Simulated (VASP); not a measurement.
# Li2O (P1) in VASP: single point with PBE

Aim: the single point of Li2O with PBE.

Everything below comes from runs of VASP 6.6.1. Logs are shortened: lines on timing, memory, paths and dates and some standing lists are left out, and cuts for length are marked.

## Step 1: The cell of the first run

The typed cell holds 3 atoms: a = 3.291 Å, b = 3.291 Å, c = 3.291 Å, α = 60.00°, β = 60.00°, γ = 60.00°.

## Step 2: Single point, PBE

The input, INCAR:

```
ALGO = Normal
EDIFF = 1E-6
ENCUT = 650
GGA = PE
GGA_COMPAT = False
ISIF = 2
ISMEAR = 0
LASPH = True
LCHARG = True
LELF = True
LREAL = False
LVHAR = True
LWAVE = False
NBANDS = 13
NELM = 120
PREC = Accurate
SIGMA = 0.1
```

The input, KPOINTS:

```
k-points
0
Gamma
  2 2 2
```

The input, POSCAR:

```
Li2O
1.0
    0.0000000000      2.3268543819      2.3268543819
    2.3268543819      0.0000000000      2.3268543819
    2.3268543819      2.3268543819      0.0000000000
Li O
2 1
Direct
    0.7633763049      0.7718551337      0.7322033185
    0.2394159275      0.2514794241      0.2895432586
   -0.0012112920     -0.0101220344     -0.0094331215
```

Potentials or basis: VASP PAW PBE potentials, release 64 (Li_sv, O).

Launch:

```sh
> cat potpaw_PBE.64/Li_sv/POTCAR potpaw_PBE.64/O/POTCAR > POTCAR
> mpirun -np 1 vasp_std > vasp.out
```

OUTCAR:

```text
EDIFF = 1E-6
   ENCUT = 650
   GGA = PE
   ISIF = 2
   ISMEAR = 0
   LASPH = True
   LREAL = False
   NELM = 120
   PREC = Accurate

 ion  position               nearest neighbor table
   1  0.763  0.772  0.732-   3 1.91   3 2.00   3 2.06   3 2.10   2 2.23   2 2.24   2 2.25   2 2.41
                             2 2.42   2 2.43
   2  0.239  0.251  0.290-   3 1.89   3 1.99   3 2.05   3 2.15   1 2.23   1 2.24   1 2.25   1 2.41
                             1 2.42   1 2.43
   3  0.999  0.990  0.991-   2 1.89   1 1.91   2 1.99   1 2.00   2 2.05   1 2.06   1 2.10   2 2.15

  LATTYP: Found a face centered cubic cell.
 ALAT       =     4.6537087638

  Lattice vectors:

 A1 = (   0.0000000000,   2.3268543819,   2.3268543819)
 A2 = (   2.3268543819,   0.0000000000,   2.3268543819)
 A3 = (   2.3268543819,   2.3268543819,   0.0000000000)

Analysis of symmetry for initial positions (statically):
=====================================================================
 Subroutine PRICEL returns:
 Original cell was already a primitive cell.

 Routine SETGRP: Setting up the symmetry group for a
 face centered cubic supercell.

 Subroutine GETGRP returns: Found  1 space group operations
 (whereof  1 operations were pure point group operations)
 out of a pool of 48 trial point group operations.

The static configuration has the point symmetry C_1 .

Analysis of symmetry for dynamics (positions and initial velocities):
=====================================================================
 Subroutine PRICEL returns:
 Original cell was already a primitive cell.

 Routine SETGRP: Setting up the symmetry group for a
 face centered cubic supercell.

 Subroutine GETGRP returns: Found  1 space group operations
 (whereof  1 operations were pure point group operations)
 out of a pool of 48 trial point group operations.

The dynamic configuration has the point symmetry C_1 .

 Subroutine INISYM returns: Found  1 space group operations
 (whereof  1 operations are pure point group operations),
 and found     1 'primitive' translations

----------------------------------------------------------------------------------------

                                     Primitive cell

  volume of cell :      25.1963

  direct lattice vectors                    reciprocal lattice vectors
     0.000000000  2.326854382  2.326854382    -0.214882377  0.214882377  0.214882377
[... 81 lines left out ...]
   PSTRESS=    0.0 pullay stress
   NELECT =      12.0000    total number of electrons
   NUPDOWN=      -1.0000    fix difference up-down
   EMIN   =  10.00;   EMAX   =-10.00  energy-range for DOS
   EFERMI =   0.00;   METHOD = LEGACY
   ISMEAR =     0;   SIGMA  =   0.10  broadening in eV -4-tet -1-fermi 0-gaus
   EFERMI_NEDOS =   21; number of points for ismear=-14 and -15
   IALGO  =     38    algorithm
   IMIX   =      4    mixing-type and parameters
     AMIX     =   0.40;   BMIX     =  1.00
     AMIX_MAG =   1.60;   BMIX_MAG =  1.00
  volume/ion in A,a.u.               =       8.40        56.68
  Fermi-wavevector in a.u.,A,eV,Ry     =   1.278467  2.415951 22.238406  1.634477
  Thomas-Fermi vector in A             =   2.411008
   LORBIT       =      0    0 simple, 1 ext, 2 COOP (PROOUT), +10 PAW based schemes
   GGA     = PE    functional components
   LHFCALC =     F    Hartree Fock is set to
   AEXX    =    0.0000 exact exchange contribution
   IVDW    =     0    specifies the selected vdW correction
   LEPSILON=     F    determine dielectric tensor
   LRPA    =     F    only Hartree local field effects (RPA)
 non-spin polarized calculation
 Gauss-broadening in eV      SIGMA  =   0.10
  energy-cutoff  :      650.00
  volume of cell :       25.20
 maximum number of plane-waves:       960
 NGX is ok and might be reduce to    28
   NGX = 13   NGY = 13   NGZ = 13

 number of electron      11.9999998 magnetization

 Free energy of the ion-electron system (eV)
  ---------------------------------------------------
  ext. energy  EPLUGINS =         0.00000000
  ---------------------------------------------------
  free energy    TOTEN  =       -13.89531376 eV

  energy without entropy =      -13.89531376  energy(sigma->0) =      -13.89531376

 E-fermi :   2.1157     XC(G=0):  -9.5662

 val. band max:        1.6115615781   @ k =   0.0000   0.0000   0.0000
 cond. band min:       6.2673788529   @ k =   0.5000   0.0000   0.5000
 fundamental gap:      4.6558172748
 Fermi energy:         2.1156821735

 k-point     1 :       0.0000    0.0000    0.0000
  band No.  band energies     occupation
      1     -41.8823      2.00000
      2     -41.5632      2.00000
      3     -13.8861      2.00000
      4       1.3241      2.00000
      5       1.5530      2.00000
      6       1.6116      2.00000
      7       6.4530      0.00000
      8      13.0887      0.00000
      9      13.1515      0.00000
     10      13.2297      0.00000
     11      19.6805      0.00000
     12      19.7833      0.00000
     13      20.6756      0.00000
[... 98 lines left out ...]
  band No.  band energies     occupation
      1     -41.7604      2.00000
      2     -41.6529      2.00000
      3     -13.6202      2.00000
      4      -0.1157      2.00000
      5       0.0785      2.00000
      6       0.2121      2.00000
      7       6.2674      0.00000
      8      14.2477      0.00000
      9      14.8077      0.00000
     10      15.7596      0.00000
     11      17.0800      0.00000
     12      20.9466      0.00000
     13      24.6008      0.00000

------------------------ aborting loop because EDIFF is reached ----------------------------------------

  FORCE on cell =-STRESS in cart. coord.  units (eV):
  Direction    XX          YY          ZZ          XY          YZ          ZX
  --------------------------------------------------------------------------------------
  -------------------------------------------------------------------------------------
  Total        0.2242683      0.2290227      0.2667543      0.0463833      0.0807782      0.1161550
  in kB       14.2606996     14.5630244     16.9622885      2.9494072      5.1364965      7.3860250
  external PRESSURE =      15.2620042 kB  Pullay stress =       0.0000000 kB

 VOLUME and BASIS-vectors are now :
 -----------------------------------------------------------------------------
  energy-cutoff  :      650.00
  volume of cell :       25.20
      direct lattice vectors                 reciprocal lattice vectors
     0.000000000  2.326854382  2.326854382    -0.214882377  0.214882377  0.214882377
     2.326854382  0.000000000  2.326854382     0.214882377 -0.214882377  0.214882377
     2.326854382  2.326854382  0.000000000     0.214882377  0.214882377 -0.214882377

 POSITION                                       TOTAL-FORCE (eV/Angst)
 -----------------------------------------------------------------------------------
      3.49973      3.48000      3.57226         0.110752      0.121575     -0.459836
      1.25888      1.23081      1.14224        -0.466322     -0.368296      0.378038
      4.60821      4.62894      4.62734         0.355570      0.246721      0.081799
 -----------------------------------------------------------------------------------
    total drift:                                0.000099      0.000049     -0.000037

  FREE ENERGIE OF THE ION-ELECTRON SYSTEM (eV)
  ---------------------------------------------------
  free  energy   TOTEN  =       -13.8953137622 eV

  energy  without entropy=      -13.8953137622  energy(sigma->0) =      -13.89531376
```

OSZICAR:

```text
N       E                     dE             d eps       ncg     rms          rms(c)
DAV:   1     0.512133464517E+02    0.51213E+02   -0.64252E+03   208   0.113E+03
DAV:   2    -0.104318313302E+02   -0.61645E+02   -0.58041E+02   256   0.240E+02
DAV:   3    -0.158936867712E+02   -0.54619E+01   -0.54136E+01   387   0.516E+01
DAV:   4    -0.159439791996E+02   -0.50292E-01   -0.50273E-01   256   0.642E+00
DAV:   5    -0.159443093650E+02   -0.33017E-03   -0.33016E-03   292   0.441E-01    0.788E+00
DAV:   6    -0.139202081392E+02    0.20241E+01   -0.86267E+00   213   0.160E+01    0.281E+00
DAV:   7    -0.138921718726E+02    0.28036E-01   -0.12313E-01   258   0.270E+00    0.162E+00
DAV:   8    -0.138965981152E+02   -0.44262E-02   -0.79576E-02   295   0.275E+00    0.439E-01
DAV:   9    -0.138946192129E+02    0.19789E-02   -0.59960E-03   281   0.649E-01    0.157E-01
DAV:  10    -0.138953045920E+02   -0.68538E-03   -0.12331E-03   253   0.248E-01    0.289E-02
DAV:  11    -0.138953099493E+02   -0.53574E-05   -0.52608E-05   296   0.728E-02    0.148E-02
DAV:  12    -0.138953138063E+02   -0.38570E-05   -0.11681E-05   263   0.288E-02    0.225E-03
DAV:  13    -0.138953137622E+02    0.44107E-07   -0.65248E-07   259   0.681E-03
   1 F= -.13895314E+02 E0= -.13895314E+02  d E =-.648820E-13
```

stdout:

```text
POSCAR found type information on POSCAR LiO
 POSCAR found :  2 types and       3 ions
 scaLAPACK will be used
 LDA part: xc-table for (Slater+PW92), standard interpolation
 POSCAR, INCAR and KPOINTS ok, starting setup
 FFT: planning ... GRIDC
 FFT: planning ... GRID_SOFT
 FFT: planning ... GRID
 WAVECAR not read
 entering main loop
```

Wall time 7.2 s (1 thread of Intel Xeon Platinum 8259CL at 2.50GHz (Skylake/Cascade Lake), shared host); peak memory 0.14 GiB.

What came out:

```yaml
Free_energy: -13.8953 eV
Pressure: 1.5 GPa
Largest_force: 0.704 eV/Å
Band_gap_on_the_k_mesh: 4.66 eV, indirect (least direct gap 4.84 eV)
```

Forces in eV/Å, atoms in the order of the input:
```
Li   0.111  0.122 -0.460
Li  -0.466 -0.368  0.378
O    0.356  0.247  0.082
```

Levels at points of the mesh, in eV from the valence-band top:
```
           k point  band 3  band 4  band 5  band 6  band 7  band 8  band 9  band 10
(0.00, 0.00, 0.00)  -15.50   -0.29   -0.06    0.00    4.84   11.48   11.54    11.62
(0.50, 0.00, 0.00)  -15.25   -2.93   -0.71   -0.44    8.82    9.37   11.16    11.96
(0.00, 0.50, 0.00)  -15.25   -2.92   -0.70   -0.44    8.83    9.36   11.15    11.97
(0.00, 0.00, 0.50)  -15.33   -2.79   -0.52   -0.47    8.88    9.11   11.78    11.90
(0.50, 0.50, 0.50)  -15.26   -2.90   -0.71   -0.41    8.83    9.37   11.16    12.02
(0.50, 0.50, 0.00)  -15.23   -1.73   -1.54   -1.41    4.67   12.78   13.04    14.11
(0.00, 0.50, 0.50)  -15.22   -1.75   -1.56   -1.42    4.70   12.80   13.22    14.09
(0.50, 0.00, 0.50)  -15.23   -1.73   -1.53   -1.40    4.66   12.64   13.20    14.15
```

Caveat: the k points lie up to 1.17 Å⁻¹ apart. A k mesh can miss the band edges.
